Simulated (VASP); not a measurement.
# Br (Fm-3m) in VASP: a series of runs

Runs on Br. Level: LDA. Tasks: single point.

Everything below comes from runs of VASP 6.6.1. Logs are shortened: lines on timing, memory, paths and dates and some standing lists are left out, and cuts for length are marked.

**1. The cell of the first run**

It takes space group Fm-3m (No. 225, cubic). Conventional cell: a = 4.511 Å, b = 4.511 Å, c = 4.511 Å, α = 90.00°, β = 90.00°, γ = 90.00°. Within 4.2 Å of Br (site symmetry m-3m) lie 12 Br at 3.19 Å.

**2. Single point, LDA (22.95 Å³/atom)**

The input, INCAR:

```
SYSTEM = Br
PREC = Accurate ; ENCUT = 500
EDIFF = 1E-6 ; ISMEAR = -1
SIGMA = 0.1 ; LREAL = .False.
LASPH = .True. ; NELM = 120
ALGO = Normal ; ISIF = 2
LWAVE = .False. ; LCHARG = .False.
NBANDS = 10 ; GGA_COMPAT = .False.
```

The input, KPOINTS:

```
regular mesh
0
Gamma
  14 14 14
  0 0 0
```

The input, POSCAR:

```
Br
1.0
    0.0000000000      2.2554924193      2.2554924193
    2.2554924193      0.0000000000      2.2554924193
    2.2554924193      2.2554924193      0.0000000000
Br
1
Direct
    0.0000000000      0.0000000000      0.0000000000
```

Potentials or basis: VASP PAW LDA potentials, release 64 (Br).

The run is started by

```console
$ cat potpaw_LDA.64/Br/POTCAR > POTCAR
$ mpirun -np 1 vasp_std > vasp.out
```

OUTCAR:

```text
SYSTEM = Br
   PREC = Accurate
   ENCUT = 500
   EDIFF = 1E-6
   ISMEAR = -1
   LREAL = .False.
   LASPH = .True.
   NELM = 120
   ISIF = 2

 ion  position               nearest neighbor table
   1  0.000  0.000  0.000-

  LATTYP: Found a face centered cubic cell.
 ALAT       =     4.5109848386

  Lattice vectors:

 A1 = (   0.0000000000,   2.2554924193,   2.2554924193)
 A2 = (   2.2554924193,   0.0000000000,   2.2554924193)
 A3 = (   2.2554924193,   2.2554924193,   0.0000000000)

Analysis of symmetry for initial positions (statically):
=====================================================================
 Subroutine PRICEL returns:
 Original cell was already a primitive cell.

 Routine SETGRP: Setting up the symmetry group for a
 face centered cubic supercell.

 Subroutine GETGRP returns: Found 48 space group operations
 (whereof 48 operations were pure point group operations)
 out of a pool of 48 trial point group operations.

The static configuration has the point symmetry O_h .

Analysis of symmetry for dynamics (positions and initial velocities):
=====================================================================
 Subroutine PRICEL returns:
 Original cell was already a primitive cell.

 Routine SETGRP: Setting up the symmetry group for a
 face centered cubic supercell.

 Subroutine GETGRP returns: Found 48 space group operations
 (whereof 48 operations were pure point group operations)
 out of a pool of 48 trial point group operations.

The dynamic configuration has the point symmetry O_h .

 Subroutine INISYM returns: Found 48 space group operations
 (whereof 48 operations are pure point group operations),
 and found     1 'primitive' translations

----------------------------------------------------------------------------------------

                                     Primitive cell

  volume of cell :      22.9485

  direct lattice vectors                    reciprocal lattice vectors
     0.000000000  2.255492419  2.255492419    -0.221681082  0.221681082  0.221681082
     2.255492419  0.000000000  2.255492419     0.221681082 -0.221681082  0.221681082
     2.255492419  2.255492419  0.000000000     0.221681082  0.221681082 -0.221681082

  length of vectors
     3.189747969  3.189747969  3.189747969     0.383962897  0.383962897  0.383962897

  position of ions in fractional coordinates (direct lattice)
     0.000000000  0.000000000  0.000000000

  ion indices of the primitive-cell ions
   primitive index   ion index
                 1           1

[... 77 lines left out ...]
   ISIF   =      2    stress and relaxation
   ISYM   =      2    0-nonsym 1-usesym 2-fastsym
   POTIM  = 0.5000    time-step for ionic-motion
   TEBEG  =    0.0;   TEEND  =   0.0 temperature during run
   PSTRESS=    0.0 pullay stress
   NELECT =       7.0000    total number of electrons
   NUPDOWN=      -1.0000    fix difference up-down
   EMIN   =  10.00;   EMAX   =-10.00  energy-range for DOS
   EFERMI =   0.00;   METHOD = LEGACY
   ISMEAR =    -1;   SIGMA  =   0.10  broadening in eV -4-tet -1-fermi 0-gaus
   EFERMI_NEDOS =   21; number of points for ismear=-14 and -15
   IALGO  =     38    algorithm
   IMIX   =      4    mixing-type and parameters
     AMIX     =   0.40;   BMIX     =  1.00
     AMIX_MAG =   1.60;   BMIX_MAG =  1.00
  volume/ion in A,a.u.               =      22.95       154.86
  Fermi-wavevector in a.u.,A,eV,Ry     =   1.102020  2.082516 16.523569  1.214448
  Thomas-Fermi vector in A             =   2.238456
   LORBIT       =      0    0 simple, 1 ext, 2 COOP (PROOUT), +10 PAW based schemes
   GGA     = CA    functional components
   LHFCALC =     F    Hartree Fock is set to
   AEXX    =    0.0000 exact exchange contribution
   IVDW    =     0    specifies the selected vdW correction
   LEPSILON=     F    determine dielectric tensor
   LRPA    =     F    only Hartree local field effects (RPA)
 non-spin polarized calculation
  energy-cutoff  :      500.00
  volume of cell :       22.95
 maximum number of plane-waves:       595
   NGX = 11   NGY = 11   NGZ = 11

 number of electron       7.0000003 magnetization

 Free energy of the ion-electron system (eV)
  ---------------------------------------------------
  ext. energy  EPLUGINS =         0.00000000
  ---------------------------------------------------
  free energy    TOTEN  =        -1.64854813 eV

  energy without entropy =       -1.60416210  energy(sigma->0) =       -1.62635512

 E-fermi :   3.1336     XC(G=0): -10.2873

 val. band max:        3.1267876142   @ k =   0.2143   0.2143   0.0000
 cond. band min:       3.1728665843   @ k =  -0.2857   0.0714   0.0000
 fundamental gap:      0.0460789702
 Fermi energy:         3.1336342958

 k-point     1 :       0.0000    0.0000    0.0000
  band No.  band energies     occupation
      1     -13.0985      2.00000
      2       4.2786      0.00002
      3       4.2786      0.00002
      4       4.2786      0.00002
      5      11.7482      0.00000
      6      15.6400      0.00000
      7      15.6400      0.00000
      8      15.6400      0.00000
      9      19.7563      0.00000
     10      20.4263      0.00000
[... 287 lines left out ...]
 k-point    24 :       0.2857    0.1429    0.0000
  band No.  band energies     occupation
      1     -12.1341      2.00000
      2       0.6365      2.00000
      3       3.2108      0.63221
      4       3.2461      0.49047
      5      12.7222      0.00000
      6      14.1491      0.00000
      7      15.7371      0.00000
      8      17.3786      0.00000
      9      19.6486      0.00000
     10      21.5282      0.00000

 [... further k-points ...]

------------------------ aborting loop because EDIFF is reached ----------------------------------------

  FORCE on cell =-STRESS in cart. coord.  units (eV):
  Direction    XX          YY          ZZ          XY          YZ          ZX
  --------------------------------------------------------------------------------------
  -------------------------------------------------------------------------------------
  Total        0.0077695      0.0077695      0.0077695     -0.0000000      0.0000000      0.0000000
  in kB        0.5424383      0.5424383      0.5424383     -0.0000000      0.0000000      0.0000000
  external PRESSURE =       0.5424383 kB  Pullay stress =       0.0000000 kB

 VOLUME and BASIS-vectors are now :
 -----------------------------------------------------------------------------
  energy-cutoff  :      500.00
  volume of cell :       22.95
      direct lattice vectors                 reciprocal lattice vectors
     0.000000000  2.255492419  2.255492419    -0.221681082  0.221681082  0.221681082
     2.255492419  0.000000000  2.255492419     0.221681082 -0.221681082  0.221681082
     2.255492419  2.255492419  0.000000000     0.221681082  0.221681082 -0.221681082

 POSITION                                       TOTAL-FORCE (eV/Angst)
 -----------------------------------------------------------------------------------
      0.00000      0.00000      0.00000         0.000000     -0.000000      0.000000
 -----------------------------------------------------------------------------------
    total drift:                                0.000000      0.000000      0.000000

  FREE ENERGIE OF THE ION-ELECTRON SYSTEM (eV)
  ---------------------------------------------------
  free  energy   TOTEN  =        -1.6485481344 eV

  energy  without entropy=       -1.6041620980  energy(sigma->0) =       -1.62635512
```

OSZICAR:

```text
N       E                     dE             d eps       ncg     rms          rms(c)
DAV:   1     0.180281687689E+02    0.18028E+02   -0.29877E+03  2088   0.529E+02
DAV:   2    -0.101934885485E+01   -0.19048E+02   -0.18501E+02  2774   0.968E+01
DAV:   3    -0.164900601483E+01   -0.62966E+00   -0.62151E+00  2552   0.156E+01
DAV:   4    -0.165063030790E+01   -0.16243E-02   -0.16240E-02  2540   0.956E-01
DAV:   5    -0.165063402287E+01   -0.37150E-05   -0.37147E-05  2420   0.450E-02    0.508E+00
DAV:   6    -0.164889354875E+01    0.17405E-02   -0.24964E-03  2338   0.232E-01    0.310E+00
DAV:   7    -0.164862475375E+01    0.26880E-03   -0.32703E-03  2308   0.271E-01    0.785E-02
DAV:   8    -0.164854772643E+01    0.77027E-04   -0.28150E-04  2282   0.798E-02    0.668E-03
DAV:   9    -0.164854813436E+01   -0.40793E-06   -0.36654E-06  2436   0.138E-02
   1 F= -.16485481E+01 E0= -.16263551E+01  d E =-.443860E-01
```

stdout:

```text
POSCAR found type information on POSCAR Br
 POSCAR found :  1 types and       1 ions
 scaLAPACK will be used
 LDA part: xc-table for (Slater(with rela. corr.)+CA(PZ))
 , standard interpolation
 POSCAR, INCAR and KPOINTS ok, starting setup
 FFT: planning ... GRIDC
 FFT: planning ... GRID_SOFT
 FFT: planning ... GRID
 WAVECAR not read
 entering main loop
```

Run time: 8.1 s. Hardware: 1 thread of Intel Xeon 8481C, shared host; peak memory 0.14 GiB.

What came out:

- Free energy: -1.6485 eV
- Pressure: 0.1 GPa
- Band gap on the k mesh: zero (an odd number of electrons rules out a gap without spin polarisation)

Caveat: an odd number of electrons without spin polarisation forces a metal; a magnetic or distorted state may lie lower.

**3. Single point, LDA (22.95 Å³/atom)**

The input, INCAR:

```
PREC     = Accurate       # precision mode
ENCUT    = 500            # plane-wave cutoff, eV
EDIFF    = 1E-6           # SCF threshold, eV
ISMEAR   = -1             # smearing method
SIGMA    = 0.1            # smearing width, eV
LREAL    = False          # projectors in reciprocal space
LASPH    = True           # aspherical terms in the spheres
NELM     = 120            # most SCF steps
ALGO     = Normal         # electronic algorithm
ISIF     = 2              # what is computed and relaxed
LWAVE    = False          # write WAVECAR
LCHARG   = False          # write CHGCAR
NBANDS   = 10             # bands
GGA_COMPAT= False
```

The input, KPOINTS:

```
regular mesh
0
Gamma
  14 14 14
```

POSCAR is that of step 2.

Potentials or basis: VASP PAW LDA potentials, release 64 (Br).

The run is started by

```console
$ cat potpaw_LDA.64/Br/POTCAR > POTCAR
$ mpirun -np 1 vasp_std > vasp.out
```

Wall time 12 s (1 thread of Intel Xeon 8481C, shared host); peak memory 0.14 GiB.

It converged, with:

- Free energy: -1.6485 eV
- Pressure: 0.1 GPa
- Band gap on the k mesh: zero (an odd number of electrons rules out a gap without spin polarisation)

Levels at points of the mesh, in eV from the Fermi level:
| k point | band 1 | band 2 | band 3 | band 4 | band 5 | band 6 | band 7 | band 8 |
| --- | --- | --- | --- | --- | --- | --- | --- | --- |
| (0.00, 0.00, 0.00) | -16.23 | 1.14 | 1.14 | 1.14 | 8.61 | 12.51 | 12.51 | 12.51 |
| (0.50, 0.00, 0.00) | -14.32 | -5.63 | 0.33 | 0.33 | 8.25 | 11.77 | 11.77 | 14.75 |
| (0.50, 0.50, 0.00) | -13.65 | -5.01 | -1.35 | -1.35 | 5.95 | 7.20 | 20.18 | 21.46 |

Caveat: an odd number of electrons without spin polarisation forces a metal; a magnetic or distorted state may lie lower.

**4. Single point, LDA (9.87 Å³/atom)**

This run uses another cell than the first one, of 9.87 Å³/atom.

The input, INCAR:

```
SYSTEM = Br
ALGO = Normal
EDIFF = 1E-6
ENCUT = 500
GGA = CA
GGA_COMPAT = .False.
ISIF = 2
ISMEAR = -1
LASPH = .True.
LCHARG = .False.
LREAL = .False.
LWAVE = .False.
NBANDS = 10
NELM = 120
PREC = Accurate
SIGMA = 0.1
```

The input, KPOINTS:

```
k-points
0
Gamma
  14 14 14
  0 0 0
```

The input, POSCAR:

```
Br
1.0
    0.0000000000      1.7024101122      1.7024101122
    1.7024101122      0.0000000000      1.7024101122
    1.7024101122      1.7024101122      0.0000000000
Br
1
Direct
    0.0000000000      0.0000000000      0.0000000000
```

The run is started by

```console
$ cat potpaw_LDA.64/Br/POTCAR > POTCAR
$ mpirun -np 1 vasp_std > vasp.out
```

Wall time 9.1 s (1 thread of Intel Xeon 8481C, shared host); peak memory 0.12 GiB.

The run converged. Its results:

| Quantity | Value |
| --- | --- |
| Free energy | 3.8073 eV |
| Pressure | 289.5 GPa |
| Band gap on the k mesh | zero (an odd number of electrons rules out a gap without spin polarisation) |

Levels at points of the mesh, in eV from the Fermi level:
```csv
k point,band 2,band 3,band 4,band 5,band 6,band 7
"(0.00, 0.00, 0.00)",4.89,4.89,4.89,12.13,12.13,12.13
"(0.50, 0.00, 0.00)",-16.47,1.76,1.76,10.53,10.53,10.68
"(0.50, 0.50, 0.00)",-14.69,-4.43,-4.43,1.78,2.26,30.98
```

Caveat: the cell stands under pressure; an odd number of electrons without spin polarisation forces a metal; a magnetic or distorted state may lie lower.

The gap in the log of VASP goes by the Fermi energy; the results here count the filled bands.